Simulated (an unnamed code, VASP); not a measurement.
## One calculation of CuI, two programs

```
I Cu
1.0
     0.00000    3.05158    3.05158
     3.05158    0.00000    3.05158
     3.05158    3.05158    0.00000
I Cu
1 1
Direct
  0.00000 0.00000 0.00000
  0.75000 0.75000 0.75000
```

Alike in both runs: task single point; functional PBEsol; k mesh 8 × 8 × 8; occupations fermi-dirac, width 0.05 eV; non-collinear spin, spin-orbit coupling.

|  | VASP | unnamed code |
| --- | --- | --- |
| version | VASP 6.6.1 | unnamed code |
| potentials or method | VASP PAW PBE potentials, release 64 (I, Cu) | unnamed-code PAW |
| plane-wave cutoff (eV) | 520 | 420 |
| valence electrons in the cell | 18 | 36 |

The unnamed code gave:

- pressure (GPa): -3.2

Q: Estimate VASP's values.

A: Pressure (GPa): -3.1.

VASP's potentials were made for PBE, not for PBEsol. With one functional, cell and mesh, what is left measures potentials, basis and numerics. VASP's potentials hold 18 valence electrons a cell and the unnamed code's 36, so a difference there can come from the potentials and not from the codes.

Time and hardware:

|  | VASP | unnamed code |
| --- | --- | --- |
| wall time | not given | 12 s |
| run on | 1 core | 2 threads |
| processor | AMD EPYC 9R45 (Zen 5) | Arm Neoverse V1 |
| launch command | `mpirun -np 1 vasp_ncl > vasp.out` | `dft run input.yaml --threads 2 --pin off --max-ram 5120MiB --backend cpu --events-out ev --progress --plain --runs-dir out` |

Each run was timed once on a shared host, so it is rough. A time includes anything else that the run computed. The unnamed code was a development build. These times show the scale of the cost.
